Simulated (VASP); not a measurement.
# Ti12B in VASP: a series of runs

Runs on Ti12B. Level: LDA. Tasks: relaxation of the atoms.

Program: VASP 6.6.1. These are calculated values, not measurements. Logs are shortened: lines on timing, memory, paths and dates and some standing lists are left out, and cuts for length are marked.

## 1. The cell of the first run

The cell holds a slab with vacuum, 13 atoms: a = 5.658 Å, b = 5.658 Å, c = 19.883 Å, α = 90.00°, β = 90.00°, γ = 120.00°.

## 2. Relaxation of the atoms, LDA

Contents of INCAR:

```
SYSTEM = Ti12B
PREC = Accurate
ENCUT = 520
EDIFF = 1E-7
ISMEAR = 0
SIGMA = 0.1
LREAL = .False.
LASPH = .True.
NELM = 60
ALGO = Normal
ISIF = 2
LWAVE = .False.
LCHARG = .False.
LDIPOL = .True.
IDIPOL = 3
DIPOL = 0.5 0.5 0.329
IBRION = 2
NSW = 36
EDIFFG = -0.025
KPAR = 4
```

Contents of KPOINTS:

```
Automatic mesh
0
Gamma
  6 6 1
  0 0 0
```

Contents of POSCAR:

```
Ti12B
1.0
    5.6584013780      0.0000000000      0.0000000000
   -2.8292006890      4.9003193382      0.0000000000
    0.0000000000      0.0000000000     19.8826493670
Ti B
12 1
Selective dynamics
Direct
    0.3333333333      0.1666666667      0.2011804326  F F F
    0.3333333333      0.6666666667      0.2011804326  F F F
    0.8333333333      0.1666666667      0.2011804326  F F F
    0.8333333333      0.6666666667      0.2011804326  F F F
    0.1666666667      0.3333333333      0.3113966117  F F F
    0.1666666667      0.8333333333      0.3113966117  F F F
    0.6666666667      0.3333333333      0.3113966117  F F F
    0.6666666667      0.8333333333      0.3113966117  F F F
    0.0000000000      0.0000000000      0.4216062564  F F F
    0.0000000000      0.5000000000      0.4216062564  F F F
    0.5000000000      0.0000000000      0.4216062564  F F F
    0.5000000000      0.5000000000      0.4216062564  F F F
    0.0000000000      0.0000000000      0.5443263203  F F T
```

Potentials or basis: VASP PAW LDA potentials, release 64 (Ti_sv, B).

Started as:

```bash
> cat potpaw_LDA.64/Ti_sv/POTCAR potpaw_LDA.64/B/POTCAR > POTCAR
> mpirun -np 4 vasp_std > vasp.out
```

OUTCAR:

```text
SYSTEM = Ti12B
   PREC = Accurate
   ENCUT = 520
   EDIFF = 1E-7
   ISMEAR = 0
   LREAL = .False.
   LASPH = .True.
   NELM = 60
   ISIF = 2
   IBRION = 2
   NSW = 36
   EDIFFG = -0.025

 ion  position               nearest neighbor table
   1  0.333  0.167  0.201-   5 2.73   7 2.73   6 2.73   3 2.83   3 2.83   2 2.83   2 2.83   4 2.83
                             4 2.83
   2  0.333  0.667  0.201-   6 2.73   8 2.73   5 2.73   4 2.83   4 2.83   3 2.83   1 2.83   1 2.83
                             3 2.83
   3  0.833  0.167  0.201-   7 2.73   5 2.73   8 2.73   1 2.83   1 2.83   2 2.83   4 2.83   4 2.83
                             2 2.83
   4  0.833  0.667  0.201-   8 2.73   6 2.73   7 2.73   2 2.83   2 2.83   1 2.83   3 2.83   3 2.83
                             1 2.83
   5  0.167  0.333  0.311-  12 2.73   9 2.73  10 2.73   1 2.73   3 2.73   2 2.73   7 2.83   7 2.83
                             6 2.83   6 2.83   8 2.83   8 2.83
   6  0.167  0.833  0.311-  11 2.73  10 2.73   9 2.73   2 2.73   4 2.73   1 2.73   8 2.83   8 2.83
                             7 2.83   5 2.83   5 2.83   7 2.83
   7  0.667  0.333  0.311-  10 2.73  11 2.73  12 2.73   3 2.73   1 2.73   4 2.73   5 2.83   5 2.83
                             6 2.83   8 2.83   8 2.83   6 2.83
   8  0.667  0.833  0.311-   9 2.73  12 2.73  11 2.73   4 2.73   2 2.73   3 2.73   6 2.83   6 2.83
                             5 2.83   7 2.83   7 2.83   5 2.83
   9  0.000  0.000  0.422-  13 2.44   8 2.73   5 2.73   6 2.73  11 2.83  11 2.83  10 2.83  10 2.83
                            12 2.83  12 2.83
  10  0.000  0.500  0.422-   7 2.73   6 2.73   5 2.73  12 2.83  12 2.83   9 2.83   9 2.83  11 2.83
                            11 2.83
  11  0.500  0.000  0.422-   6 2.73   7 2.73   8 2.73   9 2.83   9 2.83  12 2.83  12 2.83  10 2.83
                            10 2.83
  12  0.500  0.500  0.422-   5 2.73   8 2.73   7 2.73  10 2.83  10 2.83  11 2.83  11 2.83   9 2.83
                             9 2.83
  13  0.000  0.000  0.544-   9 2.44

  LATTYP: Found a hexagonal cell.
 ALAT       =     5.6584013780
 C/A-ratio  =     3.5138280300

  Lattice vectors:

 A1 = (   5.6584013780,   0.0000000000,   0.0000000000)
 A2 = (  -2.8292006890,   4.9003193382,   0.0000000000)
 A3 = (   0.0000000000,   0.0000000000,  19.8826493670)

Analysis of symmetry for initial positions (statically):
=====================================================================
 Subroutine PRICEL returns:
 Original cell was already a primitive cell.

 Routine SETGRP: Setting up the symmetry group for a
 hexagonal supercell.

 Subroutine GETGRP returns: Found  6 space group operations
 (whereof  6 operations were pure point group operations)
 out of a pool of 24 trial point group operations.

The static configuration has the point symmetry C_3v.

Analysis of symmetry for dynamics (positions and initial velocities):
=====================================================================
 Subroutine PRICEL returns:
 Original cell was already a primitive cell.

 Routine SETGRP: Setting up the symmetry group for a
 hexagonal supercell.

 Subroutine GETGRP returns: Found  6 space group operations
 (whereof  6 operations were pure point group operations)
 out of a pool of 24 trial point group operations.

The dynamic configuration has the point symmetry C_3v.

Analysis of constrained symmetry for selective dynamics:
=====================================================================
 Subroutine PRICEL returns:
 Original cell was already a primitive cell.

 Routine SETGRP: Setting up the symmetry group for a
 hexagonal supercell.

 Subroutine GETGRP returns: Found  6 space group operations
 (whereof  6 operations were pure point group operations)
 out of a pool of 24 trial point group operations.

The constrained configuration has the point symmetry C_3v.

 Subroutine INISYM returns: Found  6 space group operations
 (whereof  6 operations are pure point group operations),
 and found     1 'primitive' translations

----------------------------------------------------------------------------------------

                                     Primitive cell

  volume of cell :     551.3056

  direct lattice vectors                    reciprocal lattice vectors
     5.658401378  0.000000000  0.000000000     0.176728361  0.102034167  0.000000000
    -2.829200689  4.900319338  0.000000000     0.000000000  0.204068333  0.000000000
     0.000000000  0.000000000 19.882649367     0.000000000  0.000000000  0.050295108
[... 71 lines left out ...]
   number of dos      NEDOS =    301   number of ions     NIONS =     13
   total plane-waves  NPLWV = 264600
   dimension x,y,z NGX =    42 NGY =   42 NGZ =  150
   dimension x,y,z NGXF=    84 NGYF=   84 NGZF=  300
   ions per type =              12   1
   NGX,Y,Z   is equivalent  to a cutoff of  12.34, 12.34, 12.54 a.u.
   NGXF,Y,Z  is equivalent  to a cutoff of  24.68, 24.68, 25.08 a.u.
 SYSTEM =  Ti12B
   PREC   = accura    normal or accurate (medium, high low for compatibility)
   ISTART =      0    job   : 0-new  1-cont  2-samecut
   ICHARG =      2    charge: 1-file 2-atom 10-const
   ISPIN  =      1    spin polarized calculation?
   LNONCOLLINEAR =      F non collinear calculations
   LSORBIT =      F    spin-orbit coupling
   LASPH  =      T    aspherical Exc in radial PAW
   ENCUT  =  520.0 eV  38.22 Ry    6.18 a.u.  10.52 10.52 36.97*2*pi/ulx,y,z
   NELM   =     60;   NELMIN=  2; NELMDL= -5     # of ELM steps
   EDIFF  = 0.1E-06   stopping-criterion for ELM
   LREAL  =      F    real-space projection
   EDIFFG = -.3E-01   stopping-criterion for IOM
   NSW    =     36    number of steps for IOM
   IBRION =      2    ionic relax: 0-MD 1-quasi-New 2-CG
   NFREE  =      1    steps in history (QN), initial steepest desc. (CG)
   ISIF   =      2    stress and relaxation
   ISYM   =      2    0-nonsym 1-usesym 2-fastsym
   POTIM  = 0.5000    time-step for ionic-motion
   TEBEG  =    0.0;   TEEND  =   0.0 temperature during run
   PSTRESS=    0.0 pullay stress
   NELECT =     147.0000    total number of electrons
   NUPDOWN=      -1.0000    fix difference up-down
   EMIN   =  10.00;   EMAX   =-10.00  energy-range for DOS
   EFERMI =   0.00;   METHOD = LEGACY
   ISMEAR =     0;   SIGMA  =   0.10  broadening in eV -4-tet -1-fermi 0-gaus
   EFERMI_NEDOS =   21; number of points for ismear=-14 and -15
   IALGO  =     38    algorithm
   IMIX   =      4    mixing-type and parameters
     AMIX     =   0.40;   BMIX     =  1.00
     AMIX_MAG =   1.60;   BMIX_MAG =  1.00
  volume/ion in A,a.u.               =      42.41       286.18
  Fermi-wavevector in a.u.,A,eV,Ry     =   1.053699  1.991202 15.106292  1.110281
  Thomas-Fermi vector in A             =   2.188831
   LORBIT       =      0    0 simple, 1 ext, 2 COOP (PROOUT), +10 PAW based schemes
   GGA     = CA    functional components
   LHFCALC =     F    Hartree Fock is set to
   AEXX    =    0.0000 exact exchange contribution
   IVDW    =     0    specifies the selected vdW correction
   LEPSILON=     F    determine dielectric tensor
   LRPA    =     F    only Hartree local field effects (RPA)
 conjugate gradient relaxation of ions
 non-spin polarized calculation
 Gauss-broadening in eV      SIGMA  =   0.10
  energy-cutoff  :      520.00
  volume of cell :      551.31
 maximum number of plane-waves:     14904
   NGX = 21   NGY = 21   NGZ = 73

--------------------------------------- Ionic step        1  -------------------------------------------

 number of electron     147.0000001 magnetization

 Free energy of the ion-electron system (eV)
  ---------------------------------------------------
  ext. energy  EPLUGINS =         0.00000000
  ---------------------------------------------------
  free energy    TOTEN  =       -98.22407601 eV

  energy without entropy =      -98.09802803  energy(sigma->0) =      -98.16105202

------------------------ aborting loop because EDIFF is reached ----------------------------------------

  FORCE on cell =-STRESS in cart. coord.  units (eV):
  Direction    XX          YY          ZZ          XY          YZ          ZX
  --------------------------------------------------------------------------------------
  -------------------------------------------------------------------------------------
  Total       -3.3342524     -3.3342524     -4.8022799      0.0000000     -0.0000000      0.0000000
  in kB       -9.6898415     -9.6898415    -13.9561512      0.0000000     -0.0000000      0.0000000
  external PRESSURE =     -11.1119447 kB  Pullay stress =       0.0000000 kB
[... 122 lines left out ...]
  FREE ENERGIE OF THE ION-ELECTRON SYSTEM (eV)
  ---------------------------------------------------
  free  energy   TOTEN  =       -99.1205917141 eV

  energy  without entropy=      -98.9926112476  energy(sigma->0) =      -99.05660148

 dipolmoment           0.000000      0.000000     -0.002284 electrons x Angstroem

 vacuum level on the upper side and lower side of the slab       (xc-potential included)        -0.027        -0.246

[... ionic steps 4 to 15 ...]

--------------------------------------- Ionic step       16  -------------------------------------------

 number of electron     147.0000002 magnetization

------------------------ aborting loop because EDIFF is reached ----------------------------------------
[... 89 lines left out ...]
--------------------------------------- Ionic step       18  -------------------------------------------

 number of electron     147.0000002 magnetization

 dipolmoment           0.000000      0.000000      0.033341 electrons x Angstroem

 Free energy of the ion-electron system (eV)
  ---------------------------------------------------
  ext. energy  EPLUGINS =         0.00000000
  ---------------------------------------------------
  free energy    TOTEN  =       -99.15141012 eV

  energy without entropy =      -99.02426865  energy(sigma->0) =      -99.08783939

 E-fermi :   0.1839     XC(G=0):  -5.4851

 val. band max:        0.1799471555   @ k =   0.5000  -0.0000   0.0000
 cond. band min:       0.1851489560   @ k =   0.3333   0.1667   0.0000
 fundamental gap:      0.0052018006
 Fermi energy:         0.1839309893

 k-point     1 :       0.0000    0.0000    0.0000
  band No.  band energies     occupation
      1     -55.9318      2.00000
      2     -55.8318      2.00000
      3     -55.8318      2.00000
      4     -55.8314      2.00000
      5     -55.7077      2.00000
      6     -55.7077      2.00000
[... 605 lines left out ...]
     84       1.0443      0.00000
     85       1.0951      0.00000
 [bands above 85 left out]

------------------------ aborting loop because EDIFF is reached ----------------------------------------

 vacuum level on the upper side and lower side of the slab       (xc-potential included)         0.018        -0.197

  FORCE on cell =-STRESS in cart. coord.  units (eV):
  Direction    XX          YY          ZZ          XY          YZ          ZX
  --------------------------------------------------------------------------------------
  -------------------------------------------------------------------------------------
  Total       -3.2162408     -3.2162408      1.2528264      0.0000000      0.0000000      0.0000000
  in kB       -9.3468820     -9.3468820      3.6409029      0.0000000      0.0000000      0.0000000
  external PRESSURE =      -5.0176203 kB  Pullay stress =       0.0000000 kB
[... 28 lines left out ...]
  FREE ENERGIE OF THE ION-ELECTRON SYSTEM (eV)
  ---------------------------------------------------
  free  energy   TOTEN  =       -99.1514101220 eV

  energy  without entropy=      -99.0242686529  energy(sigma->0) =      -99.08783939

 reached required accuracy - stopping structural energy minimisation

 vacuum level on the upper side and lower side of the slab         5.137         4.916
```

It took 27 min on 4 MPI ranks of Intel Xeon 6975P-C (Granite Rapids), shared host; peak memory 0.62 GiB.

Results:

| Quantity | Value |
| --- | --- |
| Free energy | -99.1514 eV |
| Energy gained by relaxing | 71.3 meV/atom |
| Ionic steps | 18 |
| Band gap on the k mesh | zero (an odd number of electrons rules out a gap without spin polarisation) |

Step by step:
```csv
step,energy change (eV),largest force on free atoms (eV/Å),pressure (GPa)
1,0.0000,2.3346,-1.11
2,-0.2651,2.3509,-1.06
3,-0.8965,0.8444,-0.66
4,4.7281,25.2862,2.50
5,-0.9124,0.6067,-0.61
6,-0.9270,0.0966,-0.48
7,-0.9272,0.0524,-0.51
8,-0.9272,0.0512,-0.51
9,-0.9273,0.0469,-0.51
10,-0.9273,0.0471,-0.51
11,-0.9273,0.0468,-0.51
12,-0.9273,0.0466,-0.51
13,-0.9273,0.0459,-0.51
14,-0.9273,0.0446,-0.51
15,-0.9273,0.0422,-0.51
16,-0.9273,0.0368,-0.51
17,-0.9273,0.0263,-0.50
18,-0.9273,0.0055,-0.50
```

Final structure:
```cif
data_structure
_symmetry_space_group_name_H-M 'P 1'
_symmetry_Int_Tables_number 1
_cell_length_a 5.6584
_cell_length_b 5.6584
_cell_length_c 19.8826
_cell_angle_alpha 90.000
_cell_angle_beta 90.000
_cell_angle_gamma 120.000
_cell_volume 551.31
loop_
_atom_site_label
_atom_site_type_symbol
_atom_site_fract_x
_atom_site_fract_y
_atom_site_fract_z
_atom_site_occupancy
Ti1 Ti 0.33333 0.16667 0.20118 1
Ti2 Ti 0.33333 0.66667 0.20118 1
Ti3 Ti 0.83333 0.16667 0.20118 1
Ti4 Ti 0.83333 0.66667 0.20118 1
Ti5 Ti 0.16667 0.33333 0.31140 1
Ti6 Ti 0.16667 0.83333 0.31140 1
Ti7 Ti 0.66667 0.33333 0.31140 1
Ti8 Ti 0.66667 0.83333 0.31140 1
Ti9 Ti 0.00000 0.00000 0.42161 1
Ti10 Ti 0.00000 0.50000 0.42161 1
Ti11 Ti 0.50000 0.00000 0.42161 1
Ti12 Ti 0.50000 0.50000 0.42161 1
B1 B 0.00000 0.00000 0.51819 1
```

## 3. Relaxation of the atoms, LDA

Contents of INCAR:

```
SYSTEM = Ti12B
  PREC = Accurate
  ENCUT = 520
  EDIFF = 1E-6
  ISMEAR = 0
  SIGMA = 0.1
  LREAL = .FALSE.
  LASPH = .TRUE.
  NELM = 60
  ALGO = Normal
  ISIF = 2
  LWAVE = .FALSE.
  LCHARG = .FALSE.
  LDIPOL = .TRUE.
  IDIPOL = 3
  DIPOL = 0.5 0.5 0.325
  GGA = CA
  IBRION = 2
  NSW = 36
  EDIFFG = -0.025
  KPAR = 4
```

Contents of KPOINTS:

```
Automatic mesh
0
G
  6 6 1
  0 0 0
```

POSCAR, as its differences from that of step 2:

```diff
@@ -21,2 +21,2 @@
     0.5000000000      0.5000000000      0.4216062564  F F F
-    0.0000000000      0.0000000000      0.5443263203  F F T
+    0.1666666667      0.3333333333      0.4879957991  F F T
```

Potentials or basis: VASP PAW LDA potentials, release 64 (Ti_sv, B).

Started as:

```bash
> cat potpaw_LDA.64/Ti_sv/POTCAR potpaw_LDA.64/B/POTCAR > POTCAR
> mpirun -np 4 vasp_std > vasp.out
```

Run time: 3.9 min. Hardware: 4 MPI ranks of Intel Xeon 6975P-C (Granite Rapids), shared host; peak memory 0.58 GiB.

It converged, with:

| Property | Result |
| --- | --- |
| Free energy | -100.9794 eV |
| Energy gained by relaxing | 0.0 meV/atom |
| Ionic steps | 2 |
| Band gap on the k mesh | zero (an odd number of electrons rules out a gap without spin polarisation) |

Final structure:
```
Ti B
1.0
     5.65840    0.00000    0.00000
    -2.82920    4.90032    0.00000
     0.00000    0.00000   19.88265
Ti B
12 1
Direct
  0.33333 0.16667 0.20118
  0.33333 0.66667 0.20118
  0.83333 0.16667 0.20118
  0.83333 0.66667 0.20118
  0.16667 0.33333 0.31140
  0.16667 0.83333 0.31140
  0.66667 0.33333 0.31140
  0.66667 0.83333 0.31140
  0.00000 0.00000 0.42161
  0.00000 0.50000 0.42161
  0.50000 0.00000 0.42161
  0.50000 0.50000 0.42161
  0.16667 0.33333 0.48791
```

Levels at points of the mesh, in eV from the Fermi level:
```tsv
k point	band 69	band 70	band 71	band 72	band 73	band 74	band 75	band 76	band 77	band 78
(0.00, 0.00, 0.00)	-0.14	-0.14	-0.08	0.45	0.45	0.59	0.72	0.72	0.81	0.81
(0.50, 0.00, 0.00)	-0.55	-0.43	-0.42	-0.36	-0.26	-0.19	-0.02	-0.01	0.00	0.10
```
